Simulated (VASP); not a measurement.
Wanted: the native input for a VASP 6.6.1 run.

| Quantity | Value |
| --- | --- |
| Task | relaxation of cell and atoms |
| Functional | PBE |
| Potentials or basis | VASP PAW PBE potentials, release 64 (Si, Sn_d) |
| Cutoff | 500 eV |
| k mesh | 3 × 3 × 3 |
| Occupations | gaussian, width 0.2 eV |
| Spin | no spin polarisation |
| Dipole correction | no |
| Further INCAR settings | ALGO = Normal; EDIFF = 1e-07; IBRION = 2; EDIFFG = -0.08; NSW = 36; ISIF = 3 |

The structure of Si3Sn2 lies in POSCAR:

```
Si3Sn2
1.0
    4.9055196400      0.0000000000      0.0000000000
    0.0000000000      4.9055196400      0.0000000000
    0.0000000000      0.0000000000      4.9055196400
Si Sn
3 2
Direct
    0.0000000000      0.5000000000      0.5000000000
    0.5000000000      0.0000000000      0.5000000000
    0.5000000000      0.5000000000      0.0000000000
    0.0000000000      0.0000000000      0.0000000000
    0.5000000000      0.5000000000      0.5000000000
```

The cell was generated, and may not be a known phase.

The input as run:

INCAR

```
SYSTEM = Si3Sn2
ALGO = Normal
EDIFF = 1E-7
EDIFFG = -0.08
ENCUT = 500
GGA = PE
GGA_COMPAT = .FALSE.
IBRION = 2
ISIF = 3
ISMEAR = 0
LASPH = .TRUE.
LCHARG = .FALSE.
LREAL = .FALSE.
LWAVE = .FALSE.
NELM = 120
NELMIN = 4
NSW = 36
PREC = Accurate
SIGMA = 0.2
```

KPOINTS

```
k-points
0
G
  3 3 3
  0 0 0
```

Potentials or basis: VASP PAW PBE potentials, release 64 (Si, Sn_d).

Command:

```sh
$ cat potpaw_PBE.64/Si/POTCAR potpaw_PBE.64/Sn_d/POTCAR > POTCAR
$ mpirun -np 1 vasp_std > vasp.out
```

Results of the run:

| Quantity | Value |
| --- | --- |
| Relaxed volume | 28.26 Å³/atom |
| Relaxed cell | a = 5.209 Å, b = 5.209 Å, c = 5.209 Å, α = 90.00°, β = 90.00°, γ = 90.00° |
| Space group after relaxing (to 0.1 Å) | Pm-3m (No. 221) |
| Energy gained by relaxing | 103.4 meV/atom |
| Ionic steps | 2 |
| Pressure after relaxing | -0.4 GPa |
| Band gap on the k mesh | zero (bands 20 and 21 overlap by 0.01 eV) |

Caveat: the k points lie up to 0.40 Å⁻¹ apart in the final cell; the volume moved by over 15 % at a fixed basis, so the end points are rough; semilocal functionals underestimate gaps, and a narrow one can read as zero; spin-orbit coupling is left out, which moves the levels of the heavy elements.

It took 27 s on 1 thread of Intel Xeon 8481C, on a shared host, peak memory 0.2 GiB.
